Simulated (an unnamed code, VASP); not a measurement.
# MgCd3S4 in VASP and in the unnamed code

```
Mg Cd S
1.0
    -2.71915    2.71915    5.44417
     2.71915   -2.71915    5.44417
     2.71915    2.71915   -5.44417
Mg Cd S
1 3 4
Direct
  0.50000 0.50000 0.00000
  0.00000 0.00000 0.00000
  0.75000 0.25000 0.50000
  0.25000 0.75000 0.50000
  0.74183 0.74183 0.00000
  0.50000 0.00000 0.50000
  0.25817 0.25817 0.00000
  0.00000 0.50000 0.50000
```

Alike in both runs: functional PBE; k mesh 4 × 4 × 4; occupations gaussian, width 0.1 eV; no spin polarisation.

The unnamed code relaxed the structure, and its values are those at the end. VASP's run is a single point on that final structure, the one shown.

|  | VASP | unnamed code |
| --- | --- | --- |
| version | VASP 6.6.1 | unnamed code |
| potentials or method | VASP PAW PBE potentials, release 64 (Mg, Cd, S) | scalar-relativistic, plane waves, PAW |
| plane-wave cutoff (eV) | 520 | 420 |
| valence electrons in the cell | 62 | 94 |

|  | VASP | unnamed code | unnamed code less VASP |
| --- | --- | --- | --- |
| gap on the k mesh at the Fermi level (eV) | 0.24 | 0.25 | +0.008 |
| least direct gap on the mesh (eV) | 1.16 | 1.19 | +0.024 |
| pressure (GPa) | 0.2 | 0.0 | -0.25 |
| rms of the force components (eV/Å) | 0.009 | 0.001 | -0.0079 |

VASP's potentials hold 62 valence electrons a cell and the unnamed code's 94, so a difference there can come from the potentials and not from the codes.

Time and hardware:

|  | VASP | unnamed code |
| --- | --- | --- |
| wall time | not given | 62 s |
| run on | 1 core | 1 thread |
| processor | AMD EPYC 9R45 (Zen 5) | AMD EPYC (Zen 3) |
| launch command | `mpirun -np 1 vasp_std > vasp.out` | `dft run input.yaml --threads 1 --pin off --max-ram 2560MiB --backend cpu --events-out ev --progress --plain --runs-dir out` |

Each run was timed once on a host shared with other jobs, which can slow it. The unnamed code's time covers its whole relaxation, of 5 steps. The unnamed code was a development build.
